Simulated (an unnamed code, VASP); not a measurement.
**ZnS: VASP beside the unnamed code**

```xyz
2
Lattice="0.0000 2.6506 2.7046 2.6506 0.0000 2.7046 2.6506 2.6506 0.0000" Properties=species:S:1:pos:R:3 pbc="T T T"
Zn    0.0000    0.0000    0.0000
S     3.9758    3.9758    4.0570
```

Change from the starting cell: equal xx and yy strain of -2 %, crystal datasets.

Alike in both runs: task electric field gradients; functional PBEsol; k mesh 8 × 8 × 8; occupations fermi-dirac, width 0.01 eV; no spin polarisation.

|  | VASP | unnamed code |
| --- | --- | --- |
| version | VASP 6.6.1 | unnamed code |
| potentials or method | VASP PAW PBE potentials, release 64 (Zn, S), cutoff 400 eV | all-electron PAW with datasets made for the crystal, scalar-relativistic |

VASP gave:

* gap on the k mesh at the Fermi level (eV): 2.11
* pressure (GPa): 0.8
* traceless stress, the component that is largest in VASP (GPa): -0.58
* size of Vzz on the site where it differs most (V/Å²): 3.7

Problem. What did the unnamed code give for the same quantities?

Solution. gap on the k mesh at the Fermi level (eV): 2.11; pressure (GPa): 0.9; traceless stress, the component that is largest in VASP (GPa): -0.59; size of Vzz on the site where it differs most (V/Å²): 3.8.

VASP's potentials were made for PBE, not for PBEsol. The unnamed code ran all-electron here, and VASP with PAW potentials.

How long it took:

|  | VASP | unnamed code |
| --- | --- | --- |
| wall time | not given | 8.2 s |
| run on | 1 core | 1 thread |
| processor | Intel Xeon 8259CL | Arm Neoverse V2 |
| launch command | `mpirun -np 1 vasp_std > vasp.out` | `dft run input.yaml --threads 1 --pin off --max-ram 3072MiB --backend cpu --events-out ev --progress --plain --runs-dir out` |

Each run was timed once on a shared host, so it is rough. A run may also have computed things that aren't shown. The unnamed code was a development build. These times show the scale of the cost.
